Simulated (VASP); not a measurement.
# MnO (Fm-3m) in VASP: notebook

The runs below take MnO through single point, with PBEsol.

All numbers are computed with VASP 6.6.1; they aren't measurements. Logs are shortened: lines on timing, memory, paths and dates and some standing lists are left out, and cuts for length are marked.

### 1 The cell of the first run

Symmetry: Fm-3m, No. 225, cubic system. Conventional cell: a = 4.446 Å, b = 4.446 Å, c = 4.446 Å, α = 90.00°, β = 90.00°, γ = 90.00°. Within 2.9 Å of Mn (site symmetry m-3m) lie 6 O at 2.22 Å. O (site symmetry m-3m) has 6 Mn at 2.22 Å within 2.9 Å.

### 2 Single point, PBEsol, collinear spin, ferromagnetic start

INCAR

```
SYSTEM = MnO
PREC = Accurate ; ENCUT = 600
EDIFF = 1E-6 ; ISMEAR = 1
SIGMA = 0.15 ; LREAL = .False.
LASPH = .True. ; NELM = 200
ALGO = Normal ; ISIF = 2
LWAVE = .False. ; LCHARG = .False.
ISPIN = 2 ; MAGMOM = 4.46 0.26
LORBIT = 11 ; NUPDOWN = 4.8
LMAXMIX = 4 ; GGA = PS
NBANDS = 20 ; GGA_COMPAT = .False.
```

KPOINTS

```
regular mesh
0
Gamma
  9 9 9
  0 0 0
```

POSCAR

```
MnO
1.0
    3.1437970000      0.0000000000      0.0000000000
    1.5718985000      2.7226080663      0.0000000000
    1.5718985000      0.9075360221      2.5668995016
Mn O
1 1
Direct
    0.0000000000      0.0000000000      0.0000000000
    0.5000000000      0.5000000000      0.5000000000
```

Potentials or basis: VASP PAW PBE potentials, release 64 (Mn_pv, O).

The run is started by

```
> cat potpaw_PBE.64/Mn_pv/POTCAR potpaw_PBE.64/O/POTCAR > POTCAR
> mpirun -np 1 vasp_std > vasp.out
```

OUTCAR:

```text
SYSTEM = MnO
   PREC = Accurate
   ENCUT = 600
   EDIFF = 1E-6
   ISMEAR = 1
   LREAL = .False.
   LASPH = .True.
   NELM = 200
   ISIF = 2
   ISPIN = 2
   LORBIT = 11
   NUPDOWN = 4.8
   GGA = PS

 ion  position               nearest neighbor table
   1  0.000  0.000  0.000-   2 2.22   2 2.22   2 2.22   2 2.22   2 2.22   2 2.22
   2  0.500  0.500  0.500-   1 2.22   1 2.22   1 2.22   1 2.22   1 2.22   1 2.22

  LATTYP: Found a face centered cubic cell.
 ALAT       =     4.4460003547

  Lattice vectors:

 A1 = (   3.1437970000,   0.0000000000,   0.0000000000)
 A2 = (   1.5718985000,   2.7226080663,   0.0000000000)
 A3 = (   1.5718985000,   0.9075360221,   2.5668995016)

Analysis of symmetry for initial positions (statically):
=====================================================================
 Subroutine PRICEL returns:
 Original cell was already a primitive cell.

 Routine SETGRP: Setting up the symmetry group for a
 face centered cubic supercell.

 Subroutine GETGRP returns: Found 48 space group operations
 (whereof 48 operations were pure point group operations)
 out of a pool of 48 trial point group operations.

The static configuration has the point symmetry O_h .

Analysis of symmetry for dynamics (positions and initial velocities):
=====================================================================
 Subroutine PRICEL returns:
 Original cell was already a primitive cell.

 Routine SETGRP: Setting up the symmetry group for a
 face centered cubic supercell.

 Subroutine GETGRP returns: Found 48 space group operations
 (whereof 48 operations were pure point group operations)
 out of a pool of 48 trial point group operations.

The dynamic configuration has the point symmetry O_h .

Analysis of structural, dynamic, and magnetic symmetry:
=====================================================================
 Subroutine PRICEL returns:
 Original cell was already a primitive cell.

 Routine SETGRP: Setting up the symmetry group for a
 face centered cubic supercell.

 Subroutine GETGRP returns: Found 48 space group operations
 (whereof 48 operations were pure point group operations)
 out of a pool of 48 trial point group operations.

The overall configuration has the point symmetry O_h .

 Subroutine INISYM returns: Found 48 space group operations
 (whereof 48 operations are pure point group operations),
 and found     1 'primitive' translations

----------------------------------------------------------------------------------------

                                     Primitive cell

  volume of cell :      21.9709

  direct lattice vectors                    reciprocal lattice vectors
     3.143797000  0.000000000  0.000000000     0.318086696 -0.183647439 -0.129858350
     1.571898500  2.722608066  0.000000000     0.000000000  0.367294879 -0.129858350
     1.571898500  0.907536022  2.566899502     0.000000000  0.000000000  0.389575049

  length of vectors
     3.143797000  3.143797000  3.143797000     0.389575049  0.389575049  0.389575049

  position of ions in fractional coordinates (direct lattice)
     0.000000000  0.000000000  0.000000000
     0.500000000  0.500000000  0.500000000

  ion indices of the primitive-cell ions
   primitive index   ion index
                 1           1
                 2           2

----------------------------------------------------------------------------------------

 KPOINTS: regular mesh

Automatic generation of k-mesh.
 Grid dimensions read from file:
 generate k-points for:    9    9    9

 Generating k-lattice:

  Cartesian coordinates                     Fractional coordinates (reciprocal lattice)
     0.035342966 -0.020405271 -0.014428706     0.111111111 -0.000000000 -0.000000000
     0.000000000  0.040810542 -0.014428706     0.000000000  0.111111111  0.000000000
     0.000000000  0.000000000  0.043286117     0.000000000  0.000000000  0.111111111

  Length of vectors
     0.043286117  0.043286117  0.043286117

  Shift w.r.t. Gamma in fractional coordinates (k-lattice)
     0.000000000  0.000000000  0.000000000

 Subroutine IBZKPT returns following result:
 ===========================================

 Found     35 irreducible k-points:

 Following reciprocal coordinates:
            Coordinates               Weight
  0.000000  0.000000  0.000000      1.000000
  0.111111  0.000000  0.000000      8.000000
  0.222222 -0.000000  0.000000      8.000000
  0.333333  0.000000  0.000000      8.000000
  0.444444 -0.000000  0.000000      8.000000
  0.111111  0.111111  0.000000      6.000000
[... 16 lines left out ...]
 -0.333333  0.333333 -0.000000     12.000000
  0.444444  0.444444  0.000000      6.000000
 [... further k-points ...]
   k-points           NKPTS =     35   k-points in BZ     NKDIM =     35   number of bands    NBANDS=     20
   number of dos      NEDOS =    301   number of ions     NIONS =      2
   total plane-waves  NPLWV =  21952
   dimension x,y,z NGX =    28 NGY =   28 NGZ =   28
   dimension x,y,z NGXF=    56 NGYF=   56 NGZF=   56
   ions per type =               1   1
   NGX,Y,Z   is equivalent  to a cutoff of  14.81, 14.81, 14.81 a.u.
   NGXF,Y,Z  is equivalent  to a cutoff of  29.61, 29.61, 29.61 a.u.
 SYSTEM =  MnO
   PREC   = accura    normal or accurate (medium, high low for compatibility)
   ISTART =      0    job   : 0-new  1-cont  2-samecut
   ICHARG =      2    charge: 1-file 2-atom 10-const
   ISPIN  =      2    spin polarized calculation?
   LNONCOLLINEAR =      F non collinear calculations
   LSORBIT =      F    spin-orbit coupling
   LASPH  =      T    aspherical Exc in radial PAW
   ENCUT  =  600.0 eV  44.10 Ry    6.64 a.u.   6.28  6.28  6.28*2*pi/ulx,y,z
   NELM   =    200;   NELMIN=  2; NELMDL= -5     # of ELM steps
   EDIFF  = 0.1E-05   stopping-criterion for ELM
   LREAL  =      F    real-space projection
[... 7 lines left out ...]
   TEBEG  =    0.0;   TEEND  =   0.0 temperature during run
   PSTRESS=    0.0 pullay stress
   NELECT =      19.0000    total number of electrons
   NUPDOWN=       4.8000    fix difference up-down
   EMIN   =  10.00;   EMAX   =-10.00  energy-range for DOS
   EFERMI =   0.00;   METHOD = LEGACY
   ISMEAR =     1;   SIGMA  =   0.15  broadening in eV -4-tet -1-fermi 0-gaus
   EFERMI_NEDOS =   21; number of points for ismear=-14 and -15
   IALGO  =     38    algorithm
   IMIX   =      4    mixing-type and parameters
     AMIX     =   0.40;   BMIX     =  1.00
     AMIX_MAG =   1.60;   BMIX_MAG =  1.00
  volume/ion in A,a.u.               =      10.99        74.13
  Fermi-wavevector in a.u.,A,eV,Ry     =   1.559708  2.947420 33.098729  2.432688
  Thomas-Fermi vector in A             =   2.663027
   LORBIT       =     11    0 simple, 1 ext, 2 COOP (PROOUT), +10 PAW based schemes
   GGA     = PS    functional components
   LHFCALC =     F    Hartree Fock is set to
   AEXX    =    0.0000 exact exchange contribution
   IVDW    =     0    specifies the selected vdW correction
   LEPSILON=     F    determine dielectric tensor
   LRPA    =     F    only Hartree local field effects (RPA)
 spin polarized calculation
 Methfessel and Paxton  Order N= 1 SIGMA  =   0.15
  energy-cutoff  :      600.00
  volume of cell :       21.97
 maximum number of plane-waves:       751
 NGX is ok and might be reduce to    28

 number of electron      18.9999997 magnetization       4.7999898

 Free energy of the ion-electron system (eV)
  ---------------------------------------------------
  ext. energy  EPLUGINS =         0.00000000
  ---------------------------------------------------
  free energy    TOTEN  =       -17.21709149 eV

  energy without entropy =      -17.21651671  energy(sigma->0) =      -17.21689990

 E-fermi :   7.3064     XC(G=0): -12.0981

 val. band max:        7.2465408917   @ k =  -0.4444   0.2222   0.1111
 cond. band min:       7.3964646855   @ k =   0.3333   0.2222   0.0000
 fundamental gap:      0.1499237938
 Fermi energy:         7.4770025200

 spin component 1

 k-point     1 :       0.0000    0.0000    0.0000
  band No.  band energies     occupation
      1     -42.8008      1.00000
      2     -42.8008      1.00000
      3     -42.8008      1.00000
      4     -12.8206      1.00000
      5       3.6280      1.00000
      6       3.6280      1.00000
[... 12 lines left out ...]
     19      26.9854      0.00000
     20      26.9854      0.00000

 k-point     2 :       0.1111    0.0000    0.0000
  band No.  band energies     occupation
      1     -42.8084      1.00000
      2     -42.8018      1.00000
      3     -42.8018      1.00000
      4     -12.7135      1.00000
      5       2.5973      1.00000
      6       2.9997      1.00000
[... 498 lines left out ...]
 k-point    24 :       0.4444    0.4444    0.0000
  band No.  band energies     occupation
      1     -42.8577      1.00000
      2     -42.8240      1.00000
      3     -42.8240      1.00000
      4     -11.8698      1.00000
      5       0.2938      1.00000
      6       2.5659      1.00000
[... 12 lines left out ...]
     19      32.9875      0.00000
     20      35.3300      0.00000

 [... further k-points ...]

 spin component 2

 k-point     1 :       0.0000    0.0000    0.0000
  band No.  band energies     occupation
      1     -38.1709      1.00000
      2     -38.1709      1.00000
      3     -38.1709      1.00000
      4     -12.3354      1.00000
      5       4.0660      1.00000
      6       4.0660      1.00000
[... 12 lines left out ...]
     19      29.2644      0.00000
     20      29.2644      0.00000

 k-point     2 :       0.1111    0.0000    0.0000
  band No.  band energies     occupation
      1     -38.1807      1.00000
      2     -38.1721      1.00000
      3     -38.1721      1.00000
      4     -12.2317      1.00000
      5       3.3249      1.00000
      6       3.8279      1.00000
[... 498 lines left out ...]
 k-point    24 :       0.4444    0.4444    0.0000
  band No.  band energies     occupation
      1     -38.2420      1.00000
      2     -38.1997      1.00000
      3     -38.1996      1.00000
      4     -11.4069      1.00000
      5       0.9530      1.00000
      6       3.0903      1.00000
[... 12 lines left out ...]
     19      34.0605      0.00000
     20      35.7564      0.00000

 [... further k-points ...]

------------------------ aborting loop because EDIFF is reached ----------------------------------------

  FORCE on cell =-STRESS in cart. coord.  units (eV):
  Direction    XX          YY          ZZ          XY          YZ          ZX
  --------------------------------------------------------------------------------------
  -------------------------------------------------------------------------------------
  Total       -0.8595088     -0.8595088     -0.8595088      0.0000000      0.0000000      0.0000000
  in kB      -62.6776076    -62.6776076    -62.6776076      0.0000000      0.0000000      0.0000000
  external PRESSURE =     -62.6776076 kB  Pullay stress =       0.0000000 kB

 VOLUME and BASIS-vectors are now :
 -----------------------------------------------------------------------------
  energy-cutoff  :      600.00
  volume of cell :       21.97
      direct lattice vectors                 reciprocal lattice vectors
     3.143797000  0.000000000  0.000000000     0.318086696 -0.183647439 -0.129858350
     1.571898500  2.722608066  0.000000000     0.000000000  0.367294879 -0.129858350
     1.571898500  0.907536022  2.566899502     0.000000000  0.000000000  0.389575049

 POSITION                                       TOTAL-FORCE (eV/Angst)
 -----------------------------------------------------------------------------------
      0.00000      0.00000      0.00000        -0.000000     -0.000000      0.000000
      3.14380      1.81507      1.28345         0.000000      0.000000      0.000000
 -----------------------------------------------------------------------------------
    total drift:                                0.000000      0.000000      0.000000

  FREE ENERGIE OF THE ION-ELECTRON SYSTEM (eV)
  ---------------------------------------------------
  free  energy   TOTEN  =       -17.2170914914 eV

  energy  without entropy=      -17.2165167095  energy(sigma->0) =      -17.21689990

 total charge

# of ion       s       p       d       tot
------------------------------------------
    1        0.206   6.181   4.971  11.358
    2        1.552   3.396   0.000   4.948
--------------------------------------------------
tot          1.758   9.576   4.971  16.306

 magnetization (x)

# of ion       s       p       d       tot
------------------------------------------
    1        0.033   0.026   4.283   4.343
    2        0.030   0.175   0.000   0.205
--------------------------------------------------
tot          0.063   0.201   4.283   4.547
```

It took 58 s on 1 thread of Intel Xeon 8481C, shared host; peak memory 0.18 GiB.

Results:

* Free energy: -17.2171 eV
* Pressure: -6.3 GPa
* Net moment: 4.80 μB per cell
* Site moments: Mn +4.34; O +0.20 μB
* Valence electrons inside the program's atomic spheres: Mn 11.36; O 4.95

Caveat: the cell stands under tension; the PAW data sets were made with another functional, which shifts forces and pressure a little; the total moment is fixed, so each spin has its own Fermi level and the state may be an excited one; a cell with one magnetic atom can't hold antiferromagnetic order, which such compounds often take.

(Continued in part 2 of 2.)
